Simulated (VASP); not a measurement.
# K (Im-3m) in VASP: a series of runs

Runs on K. Level: HSE06. Tasks: single point.

All numbers are computed with VASP 6.6.1; they aren't measurements. Logs are shortened: lines on timing, memory, paths and dates and some standing lists are left out, and cuts for length are marked.

## 1. The cell of the first run

Symmetry: Im-3m, No. 229, cubic system. Conventional cell: a = 5.349 Å, b = 5.349 Å, c = 5.349 Å, α = 90.00°, β = 90.00°, γ = 90.00°.

## 2. Single point, HSE06

Contents of POSCAR:

```
K
1.0
   -2.6747408261      2.6747408261      2.6747408261
    2.6747408261     -2.6747408261      2.6747408261
    2.6747408261      2.6747408261     -2.6747408261
K
1
Direct
    0.0000000000      0.0000000000      0.0000000000
```

Contents of INCAR.step1:

```
PREC     = Accurate       # precision mode
ENCUT    = 520            # plane-wave cutoff, eV
EDIFF    = 1E-5           # SCF threshold, eV
ISMEAR   = -1             # smearing method
SIGMA    = 0.1            # smearing width, eV
LREAL    = False          # projectors in reciprocal space
LASPH    = True           # aspherical terms in the spheres
NELM     = 60             # most SCF steps
ALGO     = Normal         # electronic algorithm
ISIF     = 2              # what is computed and relaxed
LWAVE    = True           # write WAVECAR
GGA      = PE             # functional
NBANDS   = 10             # bands
```

Contents of INCAR.step2:

```
PREC     = Accurate       # precision mode
ENCUT    = 520            # plane-wave cutoff, eV
EDIFF    = 1E-6           # SCF threshold, eV
ISMEAR   = -1             # smearing method
SIGMA    = 0.1            # smearing width, eV
LREAL    = False          # projectors in reciprocal space
LASPH    = True           # aspherical terms in the spheres
NELM     = 60             # most SCF steps
ALGO     = Normal         # electronic algorithm
ISIF     = 2              # what is computed and relaxed
LWAVE    = False          # write WAVECAR
LCHARG   = True           # write CHGCAR
GGA      = PE             # functional
LHFCALC  = True           # exact exchange
HFSCREEN = 0.2079         # screening, 1/A
PRECFOCK = Normal       
LELF     = True           # ELF
LVHAR    = True         
ISTART   = 1            
NBANDS   = 10             # bands
```

Contents of KPOINTS:

```
regular mesh
0
Gamma
  6 6 6
```

Potentials or basis: VASP PAW PBE potentials, release 64 (K_sv).

On the command line:

```bash
$ cat potpaw_PBE.64/K_sv/POTCAR > POTCAR
$ cp INCAR.step1 INCAR
$ mpirun -np 1 vasp_std > vasp.out
$ cp INCAR.step2 INCAR
$ mpirun -np 1 vasp_std > vasp.out
```

OUTCAR:

```text
PREC = Accurate
   ENCUT = 520
   EDIFF = 1E-6
   ISMEAR = -1
   LREAL = False
   LASPH = True
   NELM = 60
   ISIF = 2
   GGA = PE
   LHFCALC = True
   HFSCREEN = 0.2079
   PRECFOCK = Normal
   ISTART = 1

 ion  position               nearest neighbor table
   1  0.000  0.000  0.000-

  LATTYP: Found a body centered cubic cell.
 ALAT       =     5.3494816522

  Lattice vectors:

 A1 = (  -2.6747408261,   2.6747408261,   2.6747408261)
 A2 = (   2.6747408261,  -2.6747408261,   2.6747408261)
 A3 = (   2.6747408261,   2.6747408261,  -2.6747408261)

Analysis of symmetry for initial positions (statically):
=====================================================================
 Subroutine PRICEL returns:
 Original cell was already a primitive cell.

 Routine SETGRP: Setting up the symmetry group for a
 body centered cubic supercell.

 Subroutine GETGRP returns: Found 48 space group operations
 (whereof 48 operations were pure point group operations)
 out of a pool of 48 trial point group operations.

The static configuration has the point symmetry O_h .

Analysis of symmetry for dynamics (positions and initial velocities):
=====================================================================
 Subroutine PRICEL returns:
 Original cell was already a primitive cell.

 Routine SETGRP: Setting up the symmetry group for a
 body centered cubic supercell.

 Subroutine GETGRP returns: Found 48 space group operations
 (whereof 48 operations were pure point group operations)
 out of a pool of 48 trial point group operations.

The dynamic configuration has the point symmetry O_h .

 Subroutine INISYM returns: Found 48 space group operations
 (whereof 48 operations are pure point group operations),
 and found     1 'primitive' translations

----------------------------------------------------------------------------------------

                                     Primitive cell

  volume of cell :      76.5429

  direct lattice vectors                    reciprocal lattice vectors
    -2.674740826  2.674740826  2.674740826     0.000000000  0.186933999  0.186933999
     2.674740826 -2.674740826  2.674740826     0.186933999  0.000000000  0.186933999
     2.674740826  2.674740826 -2.674740826     0.186933999  0.186933999  0.000000000

  length of vectors
[... 81 lines left out ...]
   PSTRESS=    0.0 pullay stress
   NELECT =       9.0000    total number of electrons
   NUPDOWN=      -1.0000    fix difference up-down
   EMIN   =  10.00;   EMAX   =-10.00  energy-range for DOS
   EFERMI =   0.00;   METHOD = LEGACY
   ISMEAR =    -1;   SIGMA  =   0.10  broadening in eV -4-tet -1-fermi 0-gaus
   EFERMI_NEDOS =   21; number of points for ismear=-14 and -15
   IALGO  =     38    algorithm
   IMIX   =      1    mixing-type and parameters
     AMIX     =   0.40;   BMIX     =  1.00
     AMIX_MAG =   1.60;   BMIX_MAG =  1.00
  volume/ion in A,a.u.               =      76.54       516.54
  Fermi-wavevector in a.u.,A,eV,Ry     =   0.802024  1.515605  8.751843  0.643242
  Thomas-Fermi vector in A             =   1.909623
   LORBIT       =      0    0 simple, 1 ext, 2 COOP (PROOUT), +10 PAW based schemes
   GGA     = PE    functional components
   LHFCALC =     T    Hartree Fock is set to
   PRECFOCK=normal    Normal, Fast or Accurate (Low or Medium for compatibility)
   ENCUT4O =  -1.0   cutoff for four orbital integrals eV
   NKREDX  =     1    reduce k-point grid by
   NKREDY  =     1    reduce k-point grid by
   NKREDZ  =     1    reduce k-point grid by
   AEXX    =    0.2500 exact exchange contribution
   HFSCREEN=    0.2079 screening length (either q_TF or 0.3 A-1)
   HFSCREENC=   0.2079 screening length for correlation (either q_TF or 0.3 A-1)
   ENCUTFOCK=  -1.0 apply spherical cutoff to Coloumb kernel
   IVDW    =     0    specifies the selected vdW correction
   LEPSILON=     F    determine dielectric tensor
   LRPA    =     F    only Hartree local field effects (RPA)
 non-spin polarized calculation
  energy-cutoff  :      520.00
  volume of cell :       76.54
 maximum number of plane-waves:      2093
 NGX is ok and might be reduce to    36

 number of electron       9.0000000 magnetization

 Free energy of the ion-electron system (eV)
  ---------------------------------------------------
  ext. energy  EPLUGINS =         0.00000000
  ---------------------------------------------------
  free energy    TOTEN  =        -1.11430086 eV

  energy without entropy =       -1.08053448  energy(sigma->0) =       -1.09741767

 E-fermi :  -0.1549     XC(G=0):  -4.7877

 val. band max:       -0.4472513810   @ k =   0.1667   0.1667   0.1667
 cond. band min:      -0.1309353794   @ k =   0.3333   0.1667   0.0000
 fundamental gap:      0.3163160016
 Fermi energy:        -0.1549193008

 k-point     1 :       0.0000    0.0000    0.0000
  band No.  band energies     occupation
      1     -35.3714      2.00000
      2     -17.4592      2.00000
      3     -17.4592      2.00000
      4     -17.4592      2.00000
      5      -2.6302      2.00000
      6       4.6976      0.00000
      7       4.6976      0.00000
      8       4.6976      0.00000
      9       5.6348      0.00000
     10       5.6348      0.00000
[... 183 lines left out ...]
 k-point    16 :       0.5000    0.5000    0.5000
  band No.  band energies     occupation
      1     -35.3654      2.00000
      2     -17.5013      2.00000
      3     -17.5013      2.00000
      4     -17.5013      2.00000
      5       1.8137      0.00000
      6       1.8137      0.00000
      7       3.4619      0.00000
      8       3.4619      0.00000
      9       3.4619      0.00000
     10       5.5476      0.00000

------------------------ aborting loop because EDIFF is reached ----------------------------------------

  FORCE on cell =-STRESS in cart. coord.  units (eV):
  Direction    XX          YY          ZZ          XY          YZ          ZX
  --------------------------------------------------------------------------------------
  -------------------------------------------------------------------------------------
  Total       -0.0104304     -0.0104304     -0.0104304      0.0000000      0.0000000     -0.0000000
  in kB       -0.2183264     -0.2183264     -0.2183264      0.0000000      0.0000000     -0.0000000
  external PRESSURE =      -0.2183264 kB  Pullay stress =       0.0000000 kB

 VOLUME and BASIS-vectors are now :
 -----------------------------------------------------------------------------
  energy-cutoff  :      520.00
  volume of cell :       76.54
      direct lattice vectors                 reciprocal lattice vectors
    -2.674740826  2.674740826  2.674740826     0.000000000  0.186933999  0.186933999
     2.674740826 -2.674740826  2.674740826     0.186933999  0.000000000  0.186933999
     2.674740826  2.674740826 -2.674740826     0.186933999  0.186933999  0.000000000

 POSITION                                       TOTAL-FORCE (eV/Angst)
 -----------------------------------------------------------------------------------
      0.00000      0.00000      0.00000         0.000000      0.000000      0.000000
 -----------------------------------------------------------------------------------
    total drift:                               -0.000000      0.000000      0.000000

  FREE ENERGIE OF THE ION-ELECTRON SYSTEM (eV)
  ---------------------------------------------------
  free  energy   TOTEN  =        -1.1143008551 eV

  energy  without entropy=       -1.0805344790  energy(sigma->0) =       -1.09741767
```

OSZICAR.step1:

```text
N       E                     dE             d eps       ncg     rms          rms(c)
DAV:   1     0.439081404825E+02    0.43908E+02   -0.35227E+03   320   0.682E+02
DAV:   2     0.455886849902E+00   -0.43452E+02   -0.43018E+02   344   0.192E+02
DAV:   3    -0.986287336286E+00   -0.14422E+01   -0.14387E+01   508   0.271E+01
DAV:   4    -0.104995350579E+01   -0.63666E-01   -0.63644E-01   430   0.472E+00
DAV:   5    -0.105077309228E+01   -0.81959E-03   -0.81947E-03   506   0.384E-01    0.192E+00
DAV:   6    -0.105109429933E+01   -0.32121E-03   -0.12200E-03   500   0.222E-01    0.118E+00
DAV:   7    -0.105157645242E+01   -0.48215E-03   -0.26485E-03   478   0.332E-01    0.539E-02
DAV:   8    -0.105164281120E+01   -0.66359E-04   -0.11577E-04   396   0.127E-01    0.158E-02
DAV:   9    -0.105165447839E+01   -0.11667E-04   -0.16876E-05   410   0.270E-02    0.610E-03
DAV:  10    -0.105165403230E+01    0.44609E-06   -0.13344E-06   216   0.877E-03
   1 F= -.10516540E+01 E0= -.10339098E+01  d E =-.354885E-01
```

Wall time 13 min (1 thread of AMD EPYC 7R13 (Zen 3), shared host); peak memory 0.3 GiB.

What came out:

```yaml
Free_energy: -1.1143 eV
Pressure: 0.0 GPa
Band_gap_on_the_k_mesh: zero (an odd number of electrons rules out a gap without spin polarisation)
```

Caveat: the PAW data sets were made with another functional, which shifts forces and pressure a little.

## 3. Single point, HSE06

POSCAR is that of step 2.

Contents of INCAR.step1:

```
SYSTEM = K
PREC     = Accurate       ! precision mode
ENCUT    = 520            ! plane-wave cutoff, eV
EDIFF    = 1E-5           ! SCF threshold, eV
ISMEAR   = -1             ! smearing method
SIGMA    = 0.1            ! smearing width, eV
LREAL    = .FALSE.        ! projectors in reciprocal space
LASPH    = .TRUE.         ! aspherical terms in the spheres
NELM     = 80             ! most SCF steps
ALGO     = Normal         ! electronic algorithm
ISIF     = 2              ! what is computed and relaxed
LWAVE    = .TRUE.         ! write WAVECAR
LCHARG   = .FALSE.        ! write CHGCAR
NBANDS   = 10             ! bands
GGA      = PE             ! functional
```

Contents of INCAR.step2:

```
SYSTEM = K
PREC     = Accurate       ! precision mode
ENCUT    = 520            ! plane-wave cutoff, eV
EDIFF    = 1E-6           ! SCF threshold, eV
ISMEAR   = -1             ! smearing method
SIGMA    = 0.1            ! smearing width, eV
LREAL    = .FALSE.        ! projectors in reciprocal space
LASPH    = .TRUE.         ! aspherical terms in the spheres
NELM     = 80             ! most SCF steps
ALGO     = Normal         ! electronic algorithm
ISIF     = 2              ! what is computed and relaxed
LWAVE    = .FALSE.        ! write WAVECAR
LCHARG   = .FALSE.        ! write CHGCAR
GGA      = PE             ! functional
LHFCALC  = .TRUE.         ! exact exchange
HFSCREEN = 0.2079         ! screening, 1/A
PRECFOCK = Normal       
NBANDS   = 10             ! bands
ISTART   = 1
```

Contents of KPOINTS:

```
Automatic mesh
0
G
  6 6 6
  0 0 0
```

Potentials or basis: VASP PAW PBE potentials, release 64 (K_sv).

On the command line:

```bash
$ cat potpaw_PBE.64/K_sv/POTCAR > POTCAR
$ cp INCAR.step1 INCAR
$ mpirun -np 1 vasp_std > vasp.out
$ cp INCAR.step2 INCAR
$ mpirun -np 1 vasp_std > vasp.out
```

Wall time 16 min (1 thread of AMD EPYC 7R13 (Zen 3), shared host); peak memory 0.3 GiB.

It converged, with:

* Free energy: -1.1143 eV
* Pressure: 0.0 GPa
* Band gap on the k mesh: zero (an odd number of electrons rules out a gap without spin polarisation)

Levels at points of the mesh, in eV from the Fermi level:
| k point | band 2 | band 3 | band 4 | band 5 | band 6 | band 7 |
| --- | --- | --- | --- | --- | --- | --- |
| (0.00, 0.00, 0.00) | -17.30 | -17.30 | -17.30 | -2.48 | 4.85 | 4.85 |
| (0.50, 0.00, 0.00) | -17.36 | -17.32 | -17.30 | 0.55 | 0.69 | 3.60 |
| (0.50, 0.50, 0.50) | -17.35 | -17.35 | -17.35 | 1.97 | 1.97 | 3.62 |

Caveat: the PAW data sets were made with another functional, which shifts forces and pressure a little.

The gap in the log of VASP goes by the Fermi energy; the results here count the filled bands.